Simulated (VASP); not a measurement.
# NiO (rock salt type) (Fm-3m) in VASP: notebook, part 2 of 2

VASP 6.6.1.

## 4. Single point, PBE

This run uses another cell than the first one, of 9.54 Å³/atom.

Contents of INCAR:

```
SYSTEM = NiO
  PREC = Accurate
  ENCUT = 520
  EDIFF = 1E-6
  ISMEAR = -1
  SIGMA = 0.06122561905347299
  LREAL = .FALSE.
  LASPH = .TRUE.
  NELM = 100
  ALGO = Normal
  ISIF = 2
  LWAVE = .FALSE.
  LCHARG = .FALSE.
  GGA = PE
  NBANDS = 15
```

Contents of KPOINTS:

```
Automatic mesh
0
G
  45 45 45
  0 0 0
```

Contents of POSCAR:

```
NiO
1.0
    0.0000000000      2.1206215836      2.1206215836
    2.1206215836      0.0000000000      2.1206215836
    2.1206215836      2.1206215836      0.0000000000
Ni O
1 1
Direct
    0.0000000000      0.0000000000      0.0000000000
    0.5000000000      0.5000000000      0.5000000000
```

Potentials or basis: VASP PAW PBE potentials, release 64 (Ni, O).

Run with:

```sh
$ cat potpaw_PBE.64/Ni/POTCAR potpaw_PBE.64/O/POTCAR > POTCAR
$ mpirun -np 1 vasp_std > vasp.out
```

OUTCAR:

```text
SYSTEM = NiO
   PREC = Accurate
   ENCUT = 520
   EDIFF = 1E-6
   ISMEAR = -1
   LREAL = .FALSE.
   LASPH = .TRUE.
   NELM = 100
   ISIF = 2
   GGA = PE

 ion  position               nearest neighbor table
   1  0.000  0.000  0.000-   2 2.12   2 2.12   2 2.12   2 2.12   2 2.12   2 2.12
   2  0.500  0.500  0.500-   1 2.12   1 2.12   1 2.12   1 2.12   1 2.12   1 2.12

  LATTYP: Found a face centered cubic cell.
 ALAT       =     4.2412431672

  Lattice vectors:

 A1 = (   0.0000000000,   2.1206215836,   2.1206215836)
 A2 = (   2.1206215836,   0.0000000000,   2.1206215836)
 A3 = (   2.1206215836,   2.1206215836,   0.0000000000)

Analysis of symmetry for initial positions (statically):
=====================================================================
 Subroutine PRICEL returns:
 Original cell was already a primitive cell.

 Routine SETGRP: Setting up the symmetry group for a
 face centered cubic supercell.

 Subroutine GETGRP returns: Found 48 space group operations
 (whereof 48 operations were pure point group operations)
 out of a pool of 48 trial point group operations.

The static configuration has the point symmetry O_h .

Analysis of symmetry for dynamics (positions and initial velocities):
=====================================================================
 Subroutine PRICEL returns:
 Original cell was already a primitive cell.

 Routine SETGRP: Setting up the symmetry group for a
 face centered cubic supercell.

 Subroutine GETGRP returns: Found 48 space group operations
 (whereof 48 operations were pure point group operations)
 out of a pool of 48 trial point group operations.

The dynamic configuration has the point symmetry O_h .

 Subroutine INISYM returns: Found 48 space group operations
 (whereof 48 operations are pure point group operations),
 and found     1 'primitive' translations

----------------------------------------------------------------------------------------

                                     Primitive cell

  volume of cell :      19.0730

  direct lattice vectors                    reciprocal lattice vectors
     0.000000000  2.120621584  2.120621584    -0.235779926  0.235779926  0.235779926
     2.120621584  0.000000000  2.120621584     0.235779926 -0.235779926  0.235779926
     2.120621584  2.120621584  0.000000000     0.235779926  0.235779926 -0.235779926

  length of vectors
     2.999011804  2.999011804  2.999011804     0.408382811  0.408382811  0.408382811

  position of ions in fractional coordinates (direct lattice)
     0.000000000  0.000000000  0.000000000
     0.500000000  0.500000000  0.500000000

  ion indices of the primitive-cell ions
   primitive index   ion index
                 1           1
                 2           2

----------------------------------------------------------------------------------------

 KPOINTS: Automatic mesh

Automatic generation of k-mesh.
 Grid dimensions read from file:
 generate k-points for:   45   45   45

 Generating k-lattice:

  Cartesian coordinates                     Fractional coordinates (reciprocal lattice)
    -0.005239554  0.005239554  0.005239554     0.022222222  0.000000000  0.000000000
     0.005239554 -0.005239554  0.005239554     0.000000000  0.022222222  0.000000000
     0.005239554  0.005239554 -0.005239554     0.000000000  0.000000000  0.022222222
[... 40 lines left out ...]
   number of dos      NEDOS =    301   number of ions     NIONS =      2
   total plane-waves  NPLWV =  13824
   dimension x,y,z NGX =    24 NGY =   24 NGZ =   24
   dimension x,y,z NGXF=    48 NGYF=   48 NGZF=   48
   ions per type =               1   1
   NGX,Y,Z   is equivalent  to a cutoff of  13.30, 13.30, 13.30 a.u.
   NGXF,Y,Z  is equivalent  to a cutoff of  26.61, 26.61, 26.61 a.u.
 SYSTEM =  NiO
   PREC   = accura    normal or accurate (medium, high low for compatibility)
   ISTART =      0    job   : 0-new  1-cont  2-samecut
   ICHARG =      2    charge: 1-file 2-atom 10-const
   ISPIN  =      1    spin polarized calculation?
   LNONCOLLINEAR =      F non collinear calculations
   LSORBIT =      F    spin-orbit coupling
   LASPH  =      T    aspherical Exc in radial PAW
   ENCUT  =  520.0 eV  38.22 Ry    6.18 a.u.   5.58  5.58  5.58*2*pi/ulx,y,z
   NELM   =    100;   NELMIN=  2; NELMDL= -5     # of ELM steps
   EDIFF  = 0.1E-05   stopping-criterion for ELM
   LREAL  =      F    real-space projection
   EDIFFG = 0.1E-04   stopping-criterion for IOM
   NSW    =      0    number of steps for IOM
   IBRION =     -1    ionic relax: 0-MD 1-quasi-New 2-CG
   NFREE  =      0    steps in history (QN), initial steepest desc. (CG)
   ISIF   =      2    stress and relaxation
   ISYM   =      2    0-nonsym 1-usesym 2-fastsym
   POTIM  = 0.5000    time-step for ionic-motion
   TEBEG  =    0.0;   TEEND  =   0.0 temperature during run
   PSTRESS=    0.0 pullay stress
   NELECT =      16.0000    total number of electrons
   NUPDOWN=      -1.0000    fix difference up-down
   EMIN   =  10.00;   EMAX   =-10.00  energy-range for DOS
   EFERMI =   0.00;   METHOD = LEGACY
   ISMEAR =    -1;   SIGMA  =   0.06  broadening in eV -4-tet -1-fermi 0-gaus
   EFERMI_NEDOS =   21; number of points for ismear=-14 and -15
   IALGO  =     38    algorithm
   IMIX   =      4    mixing-type and parameters
     AMIX     =   0.40;   BMIX     =  1.00
     AMIX_MAG =   1.60;   BMIX_MAG =  1.00
  volume/ion in A,a.u.               =       9.54        64.36
  Fermi-wavevector in a.u.,A,eV,Ry     =   1.543980  2.917699 32.434575  2.383874
  Thomas-Fermi vector in A             =   2.649566
   LORBIT       =      0    0 simple, 1 ext, 2 COOP (PROOUT), +10 PAW based schemes
   GGA     = PE    functional components
   LHFCALC =     F    Hartree Fock is set to
   AEXX    =    0.0000 exact exchange contribution
   IVDW    =     0    specifies the selected vdW correction
   LEPSILON=     F    determine dielectric tensor
   LRPA    =     F    only Hartree local field effects (RPA)
 non-spin polarized calculation
  energy-cutoff  :      520.00
  volume of cell :       19.07
 maximum number of plane-waves:       533
   NGX = 11   NGY = 11   NGZ = 11

 number of electron      16.0000016 magnetization

 Free energy of the ion-electron system (eV)
  ---------------------------------------------------
  ext. energy  EPLUGINS =         0.00000000
  ---------------------------------------------------
  free energy    TOTEN  =       -11.35525409 eV

  energy without entropy =      -11.33071441  energy(sigma->0) =      -11.34298425

 E-fermi :   7.1833     XC(G=0): -12.4173

 val. band max:        7.1829655599   @ k =   0.4889   0.2444   0.0444
 cond. band min:       7.1845519815   @ k =   0.3333   0.2222   0.0222
 fundamental gap:      0.0015864217
 Fermi energy:         7.1833285602

 k-point     1 :       0.0000    0.0000    0.0000
  band No.  band energies     occupation
      1     -12.8281      2.00000
      2       4.2734      2.00000
      3       4.2734      2.00000
      4       4.2734      2.00000
      5       5.4719      2.00000
      6       5.4719      2.00000
      7       5.4719      2.00000
      8       5.7626      2.00000
      9       5.7626      2.00000
     10       8.6113      0.00000
     11      24.9124      0.00000
     12      25.9695      0.00000
     13      25.9695      0.00000
     14      25.9695      0.00000
[... 401 lines left out ...]
      2       4.1753      2.00000
      3       4.2528      2.00000
      4       4.2528      2.00000
      5       5.4675      2.00000
      6       5.4938      2.00000
      7       5.4938      2.00000
      8       5.7643      2.00000
      9       5.8284      2.00000
     10       8.6619      0.00000
     11      24.6547      0.00000
     12      25.8868      0.00000
     13      25.8868      0.00000
     14      26.2641      0.00000
     15      28.7715      0.00000

 [... further k-points ...]

------------------------ aborting loop because EDIFF is reached ----------------------------------------

  FORCE on cell =-STRESS in cart. coord.  units (eV):
  Direction    XX          YY          ZZ          XY          YZ          ZX
  --------------------------------------------------------------------------------------
  -------------------------------------------------------------------------------------
  Total       -1.2202361     -1.2202361     -1.2202361      0.0000000      0.0000000      0.0000000
  in kB     -102.5026142   -102.5026142   -102.5026142      0.0000000      0.0000000      0.0000000
  external PRESSURE =    -102.5026142 kB  Pullay stress =       0.0000000 kB

 VOLUME and BASIS-vectors are now :
 -----------------------------------------------------------------------------
  energy-cutoff  :      520.00
  volume of cell :       19.07
      direct lattice vectors                 reciprocal lattice vectors
     0.000000000  2.120621584  2.120621584    -0.235779926  0.235779926  0.235779926
     2.120621584  0.000000000  2.120621584     0.235779926 -0.235779926  0.235779926
     2.120621584  2.120621584  0.000000000     0.235779926  0.235779926 -0.235779926

 POSITION                                       TOTAL-FORCE (eV/Angst)
 -----------------------------------------------------------------------------------
      0.00000      0.00000      0.00000         0.000000      0.000000     -0.000000
      2.12062      2.12062      2.12062         0.000000     -0.000000      0.000000
 -----------------------------------------------------------------------------------
    total drift:                                0.000000     -0.000000     -0.000000

  FREE ENERGIE OF THE ION-ELECTRON SYSTEM (eV)
  ---------------------------------------------------
  free  energy   TOTEN  =       -11.3552540939 eV

  energy  without entropy=      -11.3307144124  energy(sigma->0) =      -11.34298425
```

OSZICAR:

```text
N       E                     dE             d eps       ncg     rms          rms(c)
DAV:   1     0.782929193904E+02    0.78293E+02   -0.77023E+03 72279   0.135E+03
DAV:   2    -0.925762051222E+01   -0.87551E+02   -0.76749E+02 75826   0.258E+02
DAV:   3    -0.135791848898E+02   -0.43216E+01   -0.41969E+01 80760   0.617E+01
DAV:   4    -0.136188659307E+02   -0.39681E-01   -0.39662E-01 83923   0.582E+00
DAV:   5    -0.136197603825E+02   -0.89445E-03   -0.89444E-03 85635   0.897E-01    0.124E+01
DAV:   6    -0.132680789460E+02    0.35168E+00   -0.14509E+01 71414   0.701E+01    0.160E+01
DAV:   7    -0.114346321466E+02    0.18334E+01   -0.73153E+00 75973   0.645E+01    0.452E+00
DAV:   8    -0.113570306961E+02    0.77601E-01   -0.43735E-01 89547   0.111E+01    0.173E+00
DAV:   9    -0.113563380029E+02    0.69269E-03   -0.30529E-02 78786   0.202E+00    0.312E-01
DAV:  10    -0.113553238333E+02    0.10142E-02   -0.47679E-03 89245   0.152E+00    0.105E-01
DAV:  11    -0.113552831422E+02    0.40691E-04   -0.57613E-04101799   0.302E-01    0.688E-02
DAV:  12    -0.113552531506E+02    0.29992E-04   -0.69131E-05102156   0.139E-01    0.757E-03
DAV:  13    -0.113552540939E+02   -0.94332E-06   -0.52978E-06 84305   0.276E-02
   1 F= -.11355254E+02 E0= -.11342984E+02  d E =-.245397E-01
```

stdout:

```text
POSCAR found type information on POSCAR NiO
 POSCAR found :  2 types and       2 ions
 scaLAPACK will be used
 LDA part: xc-table for (Slater+PW92), standard interpolation
 POSCAR, INCAR and KPOINTS ok, starting setup
 FFT: planning ... GRIDC
 FFT: planning ... GRID_SOFT
 FFT: planning ... GRID
 WAVECAR not read
 entering main loop
```

Wall time 11 min (1 thread of Intel Xeon 8259CL, shared host); peak memory 0.73 GiB.

Results:

```
Free energy            : -11.3553 eV
Pressure               : -10.3 GPa
Band gap on the k mesh : zero (bands 8 and 9 overlap by 2.63 eV)
```

Caveat: the cell stands under tension; the run has no spin polarisation; semilocal functionals often make such compounds metallic where correlation or magnetic order opens a gap, which also shifts bond lengths.

## 5. Overview

| cell | gap on the mesh (eV) | pressure (GPa) |
| --- | --- | --- |
| a = 2.902 Å, angles 60.0°, 2 atoms | none | 9.5 |
| a = 2.922 Å, angles 60.0°, 2 atoms | none | 4.6 |
| a = 2.999 Å, angles 60.0°, 2 atoms | none | -10.3 |

Alike in all rows: task single point; level PBE; potentials or basis VASP PAW PBE potentials, release 64 (Ni, O); no spin polarisation; k mesh 45 × 45 × 45; cutoff (eV) 520; smearing fermi-dirac 0.0612256 eV.

Caveats: the run has no spin polarisation; semilocal functionals often make such compounds metallic where correlation or magnetic order opens a gap, which also shifts bond lengths; the cell stands under pressure (at least some runs); the cell stands under tension (at least some runs).

Absolute energies hang on the potentials; compare differences alone.
